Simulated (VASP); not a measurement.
# Cr (Im-3m) in VASP: further runs

The runs below take Cr through relaxation of cell and atoms, single point, with PBE.

Program: VASP 6.6.1. These are calculated values, not measurements. Logs are shortened: lines on timing, memory, paths and dates and some standing lists are left out, and cuts for length are marked.

## (1) The cell of the first run

It takes space group Im-3m (No. 229, cubic). The conventional cell has a = 2.849 Å, b = 2.849 Å, c = 2.849 Å, α = 90.00°, β = 90.00°, γ = 90.00°. Cr (site symmetry m-3m) has 14 Cr at 2.47 to 2.85 Å within 3.3 Å.

## (2) Relaxation of cell and atoms, PBE

The input, INCAR:

```
ALGO = Normal
EDIFF = 1E-7
EDIFFG = -0.002
ENCUT = 500
GGA = PE
GGA_COMPAT = False
IBRION = 2
ISIF = 3
ISMEAR = 0
LASPH = True
LCHARG = False
LREAL = False
LWAVE = False
NELM = 120
NELMIN = 4
NSW = 100
PREC = Accurate
SIGMA = 0.1
```

The input, KPOINTS:

```
k-points
0
Gamma
  20 20 20
```

The input, POSCAR:

```
Cr
1.0
   -1.4244740868      1.4244740868      1.4244740868
    1.4244740868     -1.4244740868      1.4244740868
    1.4244740868      1.4244740868     -1.4244740868
Cr
1
Direct
    0.0000000000      0.0000000000      0.0000000000
```

Potentials or basis: VASP PAW PBE potentials, release 64 (Cr_pv).

Command:

```bash
> cat potpaw_PBE.64/Cr_pv/POTCAR > POTCAR
> mpirun -np 1 vasp_std > vasp.out
```

OUTCAR:

```text
EDIFF = 1E-7
   EDIFFG = -0.002
   ENCUT = 500
   GGA = PE
   IBRION = 2
   ISIF = 3
   ISMEAR = 0
   LASPH = True
   LREAL = False
   NELM = 120
   NELMIN = 4
   NSW = 100
   PREC = Accurate

 ion  position               nearest neighbor table
   1  0.000  0.000  0.000-

  LATTYP: Found a body centered cubic cell.
 ALAT       =     2.8489481736

  Lattice vectors:

 A1 = (  -1.4244740868,   1.4244740868,   1.4244740868)
 A2 = (   1.4244740868,  -1.4244740868,   1.4244740868)
 A3 = (   1.4244740868,   1.4244740868,  -1.4244740868)

Analysis of symmetry for initial positions (statically):
=====================================================================
 Subroutine PRICEL returns:
 Original cell was already a primitive cell.

 Routine SETGRP: Setting up the symmetry group for a
 body centered cubic supercell.

 Subroutine GETGRP returns: Found 48 space group operations
 (whereof 48 operations were pure point group operations)
 out of a pool of 48 trial point group operations.

The static configuration has the point symmetry O_h .

Analysis of symmetry for dynamics (positions and initial velocities):
=====================================================================
 Subroutine PRICEL returns:
 Original cell was already a primitive cell.

 Routine SETGRP: Setting up the symmetry group for a
 body centered cubic supercell.

 Subroutine GETGRP returns: Found 48 space group operations
 (whereof 48 operations were pure point group operations)
 out of a pool of 48 trial point group operations.

The dynamic configuration has the point symmetry O_h .

 Subroutine INISYM returns: Found 48 space group operations
 (whereof 48 operations are pure point group operations),
 and found     1 'primitive' translations

----------------------------------------------------------------------------------------

                                     Primitive cell

  volume of cell :      11.5618

  direct lattice vectors                    reciprocal lattice vectors
    -1.424474087  1.424474087  1.424474087     0.000000000  0.351006736  0.351006736
     1.424474087 -1.424474087  1.424474087     0.351006736  0.000000000  0.351006736
     1.424474087  1.424474087 -1.424474087     0.351006736  0.351006736  0.000000000

  length of vectors
     2.467261492  2.467261492  2.467261492     0.496398487  0.496398487  0.496398487

  position of ions in fractional coordinates (direct lattice)
     0.000000000  0.000000000  0.000000000

  ion indices of the primitive-cell ions
   primitive index   ion index
                 1           1

----------------------------------------------------------------------------------------

 KPOINTS: k-points

Automatic generation of k-mesh.
 Grid dimensions read from file:
 generate k-points for:   20   20   20

 Generating k-lattice:

  Cartesian coordinates                     Fractional coordinates (reciprocal lattice)
     0.000000000  0.017550337  0.017550337     0.050000000  0.000000000  0.000000000
     0.017550337  0.000000000  0.017550337     0.000000000  0.050000000  0.000000000
     0.017550337  0.017550337  0.000000000     0.000000000  0.000000000  0.050000000

  Length of vectors
     0.024819924  0.024819924  0.024819924

  Shift w.r.t. Gamma in fractional coordinates (k-lattice)
     0.000000000  0.000000000  0.000000000

 Subroutine IBZKPT returns following result:
 ===========================================

 Found    256 irreducible k-points:

 Following reciprocal coordinates:
            Coordinates               Weight
  0.000000  0.000000  0.000000      1.000000
  0.050000  0.000000  0.000000     12.000000
  0.100000  0.000000  0.000000     12.000000
  0.150000  0.000000  0.000000     12.000000
  0.200000  0.000000  0.000000     12.000000
  0.250000  0.000000  0.000000     12.000000
[... 16 lines left out ...]
  0.200000  0.100000 -0.000000     48.000000
  0.250000  0.100000  0.000000     48.000000
 [... further k-points ...]
   k-points           NKPTS =    256   k-points in BZ     NKDIM =    256   number of bands    NBANDS=     10
   number of dos      NEDOS =    301   number of ions     NIONS =      1
   total plane-waves  NPLWV =   5832
   dimension x,y,z NGX =    18 NGY =   18 NGZ =   18
   dimension x,y,z NGXF=    36 NGYF=   36 NGZF=   36
   ions per type =               1
   NGX,Y,Z   is equivalent  to a cutoff of  12.13, 12.13, 12.13 a.u.
   NGXF,Y,Z  is equivalent  to a cutoff of  24.26, 24.26, 24.26 a.u.
 SYSTEM =  unknown system
   PREC   = accura    normal or accurate (medium, high low for compatibility)
   ISTART =      0    job   : 0-new  1-cont  2-samecut
   ICHARG =      2    charge: 1-file 2-atom 10-const
   ISPIN  =      1    spin polarized calculation?
   LNONCOLLINEAR =      F non collinear calculations
   LSORBIT =      F    spin-orbit coupling
   LASPH  =      T    aspherical Exc in radial PAW
   ENCUT  =  500.0 eV  36.75 Ry    6.06 a.u.   4.50  4.50  4.50*2*pi/ulx,y,z
   NELM   =    120;   NELMIN=  4; NELMDL= -5     # of ELM steps
   EDIFF  = 0.1E-06   stopping-criterion for ELM
   LREAL  =      F    real-space projection
   EDIFFG = -.2E-02   stopping-criterion for IOM
   NSW    =    100    number of steps for IOM
   IBRION =      2    ionic relax: 0-MD 1-quasi-New 2-CG
   NFREE  =      1    steps in history (QN), initial steepest desc. (CG)
   ISIF   =      3    stress and relaxation
   ISYM   =      2    0-nonsym 1-usesym 2-fastsym
   POTIM  = 0.5000    time-step for ionic-motion
   TEBEG  =    0.0;   TEEND  =   0.0 temperature during run
   PSTRESS=    0.0 pullay stress
   NELECT =      12.0000    total number of electrons
   NUPDOWN=      -1.0000    fix difference up-down
   EMIN   =  10.00;   EMAX   =-10.00  energy-range for DOS
   EFERMI =   0.00;   METHOD = LEGACY
   ISMEAR =     0;   SIGMA  =   0.10  broadening in eV -4-tet -1-fermi 0-gaus
   EFERMI_NEDOS =   21; number of points for ismear=-14 and -15
   IALGO  =     38    algorithm
   IMIX   =      4    mixing-type and parameters
     AMIX     =   0.40;   BMIX     =  1.00
     AMIX_MAG =   1.60;   BMIX_MAG =  1.00
  volume/ion in A,a.u.               =      11.56        78.02
  Fermi-wavevector in a.u.,A,eV,Ry     =   1.657527  3.132272 37.380603  2.747397
  Thomas-Fermi vector in A             =   2.745265
   LORBIT       =      0    0 simple, 1 ext, 2 COOP (PROOUT), +10 PAW based schemes
   GGA     = PE    functional components
   LHFCALC =     F    Hartree Fock is set to
   AEXX    =    0.0000 exact exchange contribution
   IVDW    =     0    specifies the selected vdW correction
   LEPSILON=     F    determine dielectric tensor
   LRPA    =     F    only Hartree local field effects (RPA)
 conjugate gradient relaxation of ions
 non-spin polarized calculation
 Gauss-broadening in eV      SIGMA  =   0.10
  energy-cutoff  :      500.00
  volume of cell :       11.56
 maximum number of plane-waves:       321
 NGX is ok and might be reduce to    18

--------------------------------------- Ionic step        1  -------------------------------------------

 number of electron      11.9999993 magnetization

 Free energy of the ion-electron system (eV)
  ---------------------------------------------------
  ext. energy  EPLUGINS =         0.00000000
  ---------------------------------------------------
  free energy    TOTEN  =        -9.51849937 eV

  energy without entropy =       -9.51505267  energy(sigma->0) =       -9.51677602

------------------------ aborting loop because EDIFF is reached ----------------------------------------

  FORCE on cell =-STRESS in cart. coord.  units (eV):
  Direction    XX          YY          ZZ          XY          YZ          ZX
  --------------------------------------------------------------------------------------
  -------------------------------------------------------------------------------------
  Total       -0.0701841     -0.0701841     -0.0701841      0.0000000      0.0000000      0.0000000
  in kB       -9.7258048     -9.7258048     -9.7258048      0.0000000      0.0000000      0.0000000
  external PRESSURE =      -9.7258048 kB  Pullay stress =       0.0000000 kB
[... 55 lines left out ...]
  energy  without entropy=       -9.5148352343  energy(sigma->0) =       -9.51653234

--------------------------------------- Ionic step        3  -------------------------------------------

 number of electron      11.9999996 magnetization

 Free energy of the ion-electron system (eV)
  ---------------------------------------------------
  ext. energy  EPLUGINS =         0.00000000
  ---------------------------------------------------
  free energy    TOTEN  =        -9.51862794 eV

  energy without entropy =       -9.51520047  energy(sigma->0) =       -9.51691421

 E-fermi :  11.0302     XC(G=0): -13.6896

 val. band max:       11.0258907731   @ k =   0.4500   0.1000   0.0000
 cond. band min:      11.0390964078   @ k =  -0.1500   0.2000   0.1000
 fundamental gap:      0.0132056348
 Fermi energy:        11.0301540544

 k-point     1 :       0.0000    0.0000    0.0000
  band No.  band energies     occupation
      1     -31.7107      2.00000
      2     -31.7107      2.00000
      3     -31.7107      2.00000
      4       3.1448      2.00000
      5      10.0974      2.00000
      6      10.0974      2.00000
      7      10.0974      2.00000
      8      12.1583      0.00000
      9      12.1583      0.00000
     10      18.1221      0.00000
[... 287 lines left out ...]
 k-point    24 :       0.2500    0.1000    0.0000
  band No.  band energies     occupation
      1     -32.3340      2.00000
      2     -31.9116      2.00000
      3     -31.7457      2.00000
      4       6.3385      2.00000
      5       9.0452      2.00000
      6       9.5689      2.00000
      7      11.7810      0.00000
      8      12.4380      0.00000
      9      12.7754      0.00000
     10      18.1210      0.00000

 [... further k-points ...]

------------------------ aborting loop because EDIFF is reached ----------------------------------------

  FORCE on cell =-STRESS in cart. coord.  units (eV):
  Direction    XX          YY          ZZ          XY          YZ          ZX
  --------------------------------------------------------------------------------------
  -------------------------------------------------------------------------------------
  Total        0.0004381      0.0004381      0.0004381      0.0000000     -0.0000000      0.0000000
  in kB        0.0609384      0.0609384      0.0609384      0.0000000     -0.0000000      0.0000000
  external PRESSURE =       0.0609384 kB  Pullay stress =       0.0000000 kB
[... 16 lines left out ...]
  FREE ENERGIE OF THE ION-ELECTRON SYSTEM (eV)
  ---------------------------------------------------
  free  energy   TOTEN  =        -9.5186279420 eV

  energy  without entropy=       -9.5152004707  energy(sigma->0) =       -9.51691421

 reached required accuracy - stopping structural energy minimisation
```

Run time: 40 s. Hardware: 1 thread of Intel Xeon (Emerald Rapids), shared host; peak memory 0.15 GiB.

What came out:

| Property | Result |
| --- | --- |
| Free energy | -9.5186 eV |
| Relaxed volume | 11.52 Å³/atom |
| Relaxed cell | a = 2.464 Å, b = 2.464 Å, c = 2.464 Å, α = 109.47°, β = 109.47°, γ = 109.47° |
| Space group after relaxing (to 0.1 Å) | Im-3m (No. 229) |
| Energy gained by relaxing | 0.1 meV/atom |
| Ionic steps | 3 |
| Pressure after relaxing | 0.0 GPa |
| Band gap on the k mesh | zero (bands 6 and 7 overlap by 3.37 eV) |

Step by step:
```tsv
step	energy change (eV)	largest force (eV/Å)	pressure (GPa)	volume (Å³)
1	0.0000	0.0000	-0.97	11.56
2	0.0003	0.0000	1.73	11.44
3	-0.0001	0.0000	0.01	11.52
```

Final structure:
```xyz
1
Lattice="-1.4227 1.4227 1.4227 1.4227 -1.4227 1.4227 1.4227 1.4227 -1.4227" Properties=species:S:1:pos:R:3 pbc="T T T"
Cr    0.0000    0.0000    0.0000
```

Caveat: the run has no spin polarisation.

(Continued in part 2 of 2.)
